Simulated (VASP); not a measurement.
# TaSe2 in VASP: notebook

The runs below take TaSe2 through single point, with PBE.

Program: VASP 6.6.1. These are calculated values, not measurements. Logs are shortened: lines on timing, memory, paths and dates and some standing lists are left out, and cuts for length are marked.

### 1 The cell of the first run

The cell holds a slab with vacuum, 3 atoms: a = 3.471 Å, b = 3.471 Å, c = 26.704 Å, α = 90.00°, β = 90.00°, γ = 120.00°.

### 2 Single point, PBE

INCAR

```
SYSTEM = TaSe2
PREC = Accurate ; ENCUT = 400
EDIFF = 1E-6 ; ISMEAR = 0
SIGMA = 0.05 ; LREAL = .False.
LASPH = .True. ; NELM = 120
ALGO = Normal ; ISIF = 2
LWAVE = .False. ; LCHARG = .False.
LDIPOL = .True. ; IDIPOL = 3
DIPOL = 0.5 0.5 0.500 ; GGA = PE
NBANDS = 18 ; GGA_COMPAT = .False.
NELMDL = -8
```

KPOINTS

```
regular mesh
0
Gamma
  6 6 1
  0 0 0
```

POSCAR

```
TaSe2
1.0
    3.4711798160      0.0000000000      0.0000000000
   -1.7355899080      3.0061299010      0.0000000000
    0.0000000000      0.0000000000     26.7041870120
Se Ta
2 1
Direct
    0.3333333333      0.6666666667      0.4372365557
    0.3333333333      0.6666666667      0.5627634443
    0.6666666667      0.3333333333      0.5000000000
```

Potentials or basis: VASP PAW PBE potentials, release 64 (Se, Ta_pv).

Started as:

```bash
$ cat potpaw_PBE.64/Se/POTCAR potpaw_PBE.64/Ta_pv/POTCAR > POTCAR
$ mpirun -np 1 vasp_std > vasp.out
```

OUTCAR:

```text
SYSTEM = TaSe2
   PREC = Accurate
   ENCUT = 400
   EDIFF = 1E-6
   ISMEAR = 0
   LREAL = .False.
   LASPH = .True.
   NELM = 120
   ISIF = 2
   GGA = PE
   NELMDL = -8

 ion  position               nearest neighbor table
   1  0.333  0.667  0.437-   3 2.61   3 2.61   3 2.61
   2  0.333  0.667  0.563-   3 2.61   3 2.61   3 2.61
   3  0.667  0.333  0.500-   1 2.61   2 2.61   1 2.61   2 2.61   1 2.61   2 2.61

  LATTYP: Found a hexagonal cell.
 ALAT       =     3.4711798160
 C/A-ratio  =     7.6931154327

  Lattice vectors:

 A1 = (   3.4711798160,   0.0000000000,   0.0000000000)
 A2 = (  -1.7355899080,   3.0061299010,   0.0000000000)
 A3 = (   0.0000000000,   0.0000000000,  26.7041870120)

Analysis of symmetry for initial positions (statically):
=====================================================================
 Subroutine PRICEL returns:
 Original cell was already a primitive cell.

 Routine SETGRP: Setting up the symmetry group for a
 hexagonal supercell.

 Subroutine GETGRP returns: Found 12 space group operations
 (whereof 12 operations were pure point group operations)
 out of a pool of 24 trial point group operations.

The static configuration has the point symmetry D_3h.

Analysis of symmetry for dynamics (positions and initial velocities):
=====================================================================
 Subroutine PRICEL returns:
 Original cell was already a primitive cell.

 Routine SETGRP: Setting up the symmetry group for a
 hexagonal supercell.

 Subroutine GETGRP returns: Found 12 space group operations
 (whereof 12 operations were pure point group operations)
 out of a pool of 24 trial point group operations.

The dynamic configuration has the point symmetry D_3h.

 Subroutine INISYM returns: Found 12 space group operations
 (whereof 12 operations are pure point group operations),
 and found     1 'primitive' translations

----------------------------------------------------------------------------------------

                                     Primitive cell

  volume of cell :     278.6533

  direct lattice vectors                    reciprocal lattice vectors
     3.471179816  0.000000000  0.000000000     0.288086487  0.166326811  0.000000000
    -1.735589908  3.006129901  0.000000000     0.000000000  0.332653622  0.000000000
     0.000000000  0.000000000 26.704187012     0.000000000  0.000000000  0.037447311

  length of vectors
     3.471179816  3.471179815 26.704187012     0.332653622  0.332653622  0.037447311

  position of ions in fractional coordinates (direct lattice)
     0.333333333  0.666666667  0.437236556
     0.333333333  0.666666667  0.562763444
     0.666666667  0.333333333  0.500000000

  ion indices of the primitive-cell ions
   primitive index   ion index
                 1           1
                 2           2
                 3           3

----------------------------------------------------------------------------------------

 KPOINTS: regular mesh

Automatic generation of k-mesh.
 Grid dimensions read from file:
 generate k-points for:    6    6    1

 Generating k-lattice:

  Cartesian coordinates                     Fractional coordinates (reciprocal lattice)
     0.048014415  0.027721135  0.000000000     0.166666667  0.000000000  0.000000000
     0.000000000  0.055442270  0.000000000     0.000000000  0.166666667  0.000000000
     0.000000000  0.000000000  0.037447311     0.000000000  0.000000000  1.000000000

  Length of vectors
     0.055442270  0.055442270  0.037447311

  Shift w.r.t. Gamma in fractional coordinates (k-lattice)
     0.000000000  0.000000000  0.000000000

 Subroutine IBZKPT returns following result:
 ===========================================

 Found      7 irreducible k-points:

 Following reciprocal coordinates:
            Coordinates               Weight
  0.000000  0.000000  0.000000      1.000000
  0.166667  0.000000  0.000000      6.000000
  0.333333 -0.000000  0.000000      6.000000
  0.500000  0.000000  0.000000      3.000000
  0.166667  0.166667  0.000000      6.000000
  0.333333  0.166667  0.000000     12.000000
  0.333333  0.333333  0.000000      2.000000
   k-points           NKPTS =      7   k-points in BZ     NKDIM =      7   number of bands    NBANDS=     18
   number of dos      NEDOS =    301   number of ions     NIONS =      3
   total plane-waves  NPLWV = 103680
   dimension x,y,z NGX =    24 NGY =   24 NGZ =  180
   dimension x,y,z NGXF=    48 NGYF=   48 NGZF=  360
   ions per type =               2   1
   NGX,Y,Z   is equivalent  to a cutoff of  11.49, 11.49, 11.21 a.u.
   NGXF,Y,Z  is equivalent  to a cutoff of  22.99, 22.99, 22.41 a.u.
 SYSTEM =  TaSe2
   PREC   = accura    normal or accurate (medium, high low for compatibility)
   ISTART =      0    job   : 0-new  1-cont  2-samecut
   ICHARG =      2    charge: 1-file 2-atom 10-const
   ISPIN  =      1    spin polarized calculation?
   LNONCOLLINEAR =      F non collinear calculations
   LSORBIT =      F    spin-orbit coupling
   LASPH  =      T    aspherical Exc in radial PAW
   ENCUT  =  400.0 eV  29.40 Ry    5.42 a.u.   5.66  5.66 43.55*2*pi/ulx,y,z
   NELM   =    120;   NELMIN=  2; NELMDL= -8     # of ELM steps
   EDIFF  = 0.1E-05   stopping-criterion for ELM
   LREAL  =      F    real-space projection
   EDIFFG = 0.1E-04   stopping-criterion for IOM
   NSW    =      0    number of steps for IOM
   IBRION =     -1    ionic relax: 0-MD 1-quasi-New 2-CG
   NFREE  =      0    steps in history (QN), initial steepest desc. (CG)
   ISIF   =      2    stress and relaxation
   ISYM   =      2    0-nonsym 1-usesym 2-fastsym
   POTIM  = 0.5000    time-step for ionic-motion
   TEBEG  =    0.0;   TEEND  =   0.0 temperature during run
   PSTRESS=    0.0 pullay stress
   NELECT =      23.0000    total number of electrons
   NUPDOWN=      -1.0000    fix difference up-down
   EMIN   =  10.00;   EMAX   =-10.00  energy-range for DOS
   EFERMI =   0.00;   METHOD = LEGACY
   ISMEAR =     0;   SIGMA  =   0.05  broadening in eV -4-tet -1-fermi 0-gaus
   EFERMI_NEDOS =   21; number of points for ismear=-14 and -15
   IALGO  =     38    algorithm
   IMIX   =      4    mixing-type and parameters
     AMIX     =   0.40;   BMIX     =  1.00
     AMIX_MAG =   1.60;   BMIX_MAG =  1.00
  volume/ion in A,a.u.               =      92.88       626.82
  Fermi-wavevector in a.u.,A,eV,Ry     =   0.712792  1.346981  6.912742  0.508072
  Thomas-Fermi vector in A             =   1.800260
   LORBIT       =      0    0 simple, 1 ext, 2 COOP (PROOUT), +10 PAW based schemes
   GGA     = PE    functional components
   LHFCALC =     F    Hartree Fock is set to
   AEXX    =    0.0000 exact exchange contribution
   IVDW    =     0    specifies the selected vdW correction
   LEPSILON=     F    determine dielectric tensor
   LRPA    =     F    only Hartree local field effects (RPA)
 non-spin polarized calculation
 Gauss-broadening in eV      SIGMA  =   0.05
  energy-cutoff  :      400.00
  volume of cell :      278.65
 maximum number of plane-waves:      5086
 NGX is ok and might be reduce to    24
   NGX = 11   NGY = 11   NGZ = 87

 dipolmoment           0.000000      0.000000      0.000000 electrons x Angstroem

 number of electron      22.9999989 magnetization

 dipolmoment           0.000000      0.000000     -0.000000 electrons x Angstroem

 Free energy of the ion-electron system (eV)
  ---------------------------------------------------
  ext. energy  EPLUGINS =         0.00000000
  ---------------------------------------------------
  free energy    TOTEN  =       -21.25257204 eV

  energy without entropy =      -21.24505423  energy(sigma->0) =      -21.24881313

 E-fermi :  -3.0808     XC(G=0):  -2.8564

 val. band max:       -3.1959756364   @ k =   0.1667   0.1667   0.0000
 cond. band min:      -3.0569696303   @ k =   0.3333   0.1667   0.0000
 fundamental gap:      0.1390060061
 Fermi energy:        -3.0807852537

 k-point     1 :       0.0000    0.0000    0.0000
  band No.  band energies     occupation
      1     -37.7897      2.00000
      2     -37.7395      2.00000
      3     -37.7395      2.00000
      4     -17.1261      2.00000
      5     -15.9399      2.00000
      6      -8.5416      2.00000
      7      -5.0770      2.00000
      8      -5.0770      2.00000
      9      -4.6976      2.00000
     10      -4.0267      2.00000
     11      -4.0267      2.00000
     12      -2.4388      0.00000
     13       0.0245      0.00000
     14       0.0245      0.00000
     15       0.1307      0.00000
     16       0.1307      0.00000
     17       0.9182      0.00000
     18       1.9200      0.00000

 k-point     2 :       0.1667    0.0000    0.0000
  band No.  band energies     occupation
      1     -37.7875      2.00000
      2     -37.7802      2.00000
      3     -37.7507      2.00000
      4     -16.8001      2.00000
      5     -15.7987      2.00000
      6      -8.1094      2.00000
      7      -6.1481      2.00000
      8      -5.4416      2.00000
      9      -4.7956      2.00000
     10      -4.5590      2.00000
     11      -4.1422      2.00000
     12      -2.7714      0.00000
     13      -0.4691      0.00000
     14      -0.1881      0.00000
     15      -0.1468      0.00000
     16       0.6434      0.00000
     17       2.0751      0.00000
     18       2.4046      0.00000

 k-point     3 :       0.3333   -0.0000    0.0000
  band No.  band energies     occupation
      1     -37.8820      2.00000
      2     -37.7729      2.00000
      3     -37.7612      2.00000
      4     -16.0482      2.00000
      5     -15.4794      2.00000
      6      -7.9440      2.00000
      7      -7.0394      2.00000
      8      -6.7593      2.00000
      9      -5.3234      2.00000
     10      -4.5494      2.00000
     11      -4.2788      2.00000
     12      -3.5432      2.00000
     13      -0.2747      0.00000
     14      -0.2253      0.00000
     15       0.4951      0.00000
     16       1.4421      0.00000
     17       2.7867      0.00000
     18       3.4950      0.00000

 k-point     4 :       0.5000    0.0000    0.0000
  band No.  band energies     occupation
      1     -37.9285      2.00000
      2     -37.7840      2.00000
      3     -37.7516      2.00000
      4     -15.5941      2.00000
      5     -15.2954      2.00000
      6      -8.6742      2.00000
      7      -7.4111      2.00000
      8      -6.7176      2.00000
      9      -5.6271      2.00000
     10      -4.6630      2.00000
     11      -4.0760      2.00000
     12      -3.4865      2.00000
     13      -0.0610      0.00000
     14       0.2666      0.00000
     15       0.9167      0.00000
     16       1.4760      0.00000
     17       1.6936      0.00000
     18       3.9738      0.00000

 k-point     5 :       0.1667    0.1667    0.0000
  band No.  band energies     occupation
      1     -37.8498      2.00000
      2     -37.7763      2.00000
      3     -37.7659      2.00000
      4     -16.2546      2.00000
      5     -15.5637      2.00000
      6      -7.4296      2.00000
      7      -7.2344      2.00000
      8      -6.2286      2.00000
      9      -5.6567      2.00000
     10      -4.8394      2.00000
     11      -4.1252      2.00000
     12      -3.1960      1.99888
     13      -0.7228      0.00000
     14      -0.0769      0.00000
     15      -0.0122      0.00000
     16       1.4499      0.00000
     17       3.0357      0.00000
     18       3.2736      0.00000

 k-point     6 :       0.3333    0.1667    0.0000
  band No.  band energies     occupation
      1     -37.9050      2.00000
      2     -37.8081      2.00000
      3     -37.7517      2.00000
      4     -15.6105      2.00000
      5     -15.2908      2.00000
      6      -8.1812      2.00000
      7      -7.3388      2.00000
      8      -6.7042      2.00000
      9      -5.8367      2.00000
     10      -5.4258      2.00000
     11      -4.5894      2.00000
     12      -3.0570      0.50056
     13      -0.3168      0.00000
     14       0.2201      0.00000
     15       0.7124      0.00000
     16       1.6149      0.00000
     17       2.6327      0.00000
     18       4.3177      0.00000

 k-point     7 :       0.3333    0.3333    0.0000
  band No.  band energies     occupation
      1     -37.8827      2.00000
      2     -37.8597      2.00000
      3     -37.7469      2.00000
      4     -15.3801      2.00000
      5     -15.1843      2.00000
      6      -7.6824      2.00000
      7      -7.6817      2.00000
      8      -6.8788      2.00000
      9      -6.4412      2.00000
     10      -5.8526      2.00000
     11      -4.8474      2.00000
     12      -2.4771      0.00000
     13      -1.0418      0.00000
     14       0.5626      0.00000
     15       0.9493      0.00000
     16       2.0316      0.00000
     17       3.0119      0.00000
     18       3.3977      0.00000

------------------------ aborting loop because EDIFF is reached ----------------------------------------

 vacuum level on the upper side and lower side of the slab       (xc-potential included)        -0.007        -0.007

  FORCE on cell =-STRESS in cart. coord.  units (eV):
  Direction    XX          YY          ZZ          XY          YZ          ZX
  --------------------------------------------------------------------------------------
  -------------------------------------------------------------------------------------
  Total        0.0190688      0.0190688      0.1275585     -0.0000000      0.0000000     -0.0000000
  in kB        0.1096402      0.1096402      0.7334250     -0.0000000      0.0000000     -0.0000000
  external PRESSURE =       0.3175685 kB  Pullay stress =       0.0000000 kB

 VOLUME and BASIS-vectors are now :
 -----------------------------------------------------------------------------
  energy-cutoff  :      400.00
  volume of cell :      278.65
      direct lattice vectors                 reciprocal lattice vectors
     3.471179816  0.000000000  0.000000000     0.288086487  0.166326811  0.000000000
    -1.735589908  3.006129901  0.000000000     0.000000000  0.332653622  0.000000000
     0.000000000  0.000000000 26.704187012     0.000000000  0.000000000  0.037447311

 POSITION                                       TOTAL-FORCE (eV/Angst)
 -----------------------------------------------------------------------------------
     -0.00000      2.00409     11.67605         0.000000     -0.000000     -0.044965
     -0.00000      2.00409     15.02814         0.000000      0.000000      0.044965
      1.73559      1.00204     13.35209        -0.000000      0.000000      0.000000
 -----------------------------------------------------------------------------------
    total drift:                               -0.000000      0.000000     -0.000000

  FREE ENERGIE OF THE ION-ELECTRON SYSTEM (eV)
  ---------------------------------------------------
  free  energy   TOTEN  =       -21.2525720395 eV

  energy  without entropy=      -21.2450542262  energy(sigma->0) =      -21.24881313

 vacuum level on the upper side and lower side of the slab         2.230         2.230
```

Wall time 61 s (1 thread of Intel Xeon Platinum 8259CL at 2.50GHz (Skylake/Cascade Lake), shared host); peak memory 0.3 GiB.

What came out:

| Item | Value |
| --- | --- |
| Free energy | -21.2526 eV |
| Largest force | 0.045 eV/Å |

Forces on the atoms (eV/Å):
```
Se   0.000  0.000 -0.045
Se   0.000  0.000  0.045
Ta   0.000  0.000  0.000
```

Caveat: spin-orbit coupling is left out, which moves the levels of the heavy elements.

(Part 1 of 2 ends here.)
